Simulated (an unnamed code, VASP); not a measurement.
One calculation of MgSnN, two programs

```
Mg Sn N
1.0
     4.48920    0.00000    0.00000
    -2.24460    3.88777    0.00000
     0.00000    0.00000    4.22879
Mg Sn N
1 1 1
Direct
  0.00000 0.00000 0.50000
  0.66667 0.33333 0.00000
  0.66667 0.33333 0.50000
```

Change from the starting cell: species swapped into the LiNiN type (P-6m2, No. 187).

Alike in both runs: task relaxation of cell and atoms; functional PBE; k mesh 6 × 6 × 4; occupations gaussian, width 0.1 eV; no spin polarisation.

|  | VASP | unnamed code |
| --- | --- | --- |
| version | VASP 6.6.1 | unnamed code |
| potentials or method | VASP PAW PBE potentials, release 64 (Mg, Sn_d, N), cutoff 600 eV | scalar-relativistic, plane waves, PAW |
| valence electrons in the cell | 21 | 29 |

VASP gave:

- gap on the k mesh at the Fermi level, each at its own relaxed structure (eV): none
- relaxed volume (Å³/atom): 17.54
- relaxed cell length with the largest relative difference (Å): 4.837

Q: What did the unnamed code give for the same quantities?

A: gap on the k mesh at the Fermi level, each at its own relaxed structure (eV): none; relaxed volume (Å³/atom): 17.57; relaxed cell length with the largest relative difference (Å): 4.828.

A gap of «none» marks a metal or a gap that the smearing closes. VASP's potentials hold 21 valence electrons a cell and the unnamed code's 29, so a difference there can come from the potentials and not from the codes.

The k mesh is coarse, so the values compare programs but aren't converged. Noted on VASP's run: the volume moved by over 15 %.

Run times:

|  | VASP | unnamed code |
| --- | --- | --- |
| wall time | not given | 25 s |
| run on | 1 core | 1 thread |
| processor | Intel Xeon 8259CL | Arm Neoverse V2 |
| launch command | `mpirun -np 1 vasp_std > vasp.out` | `dft run input.yaml --threads 1 --pin off --max-ram 2560MiB --backend cpu --events-out ev --progress --plain --runs-dir out` |

Each time is that of a single run on a host shared with other jobs, which can slow it. The unnamed code's time covers its whole relaxation, of 8 steps. The unnamed code was a development build. These times show the scale of the cost.
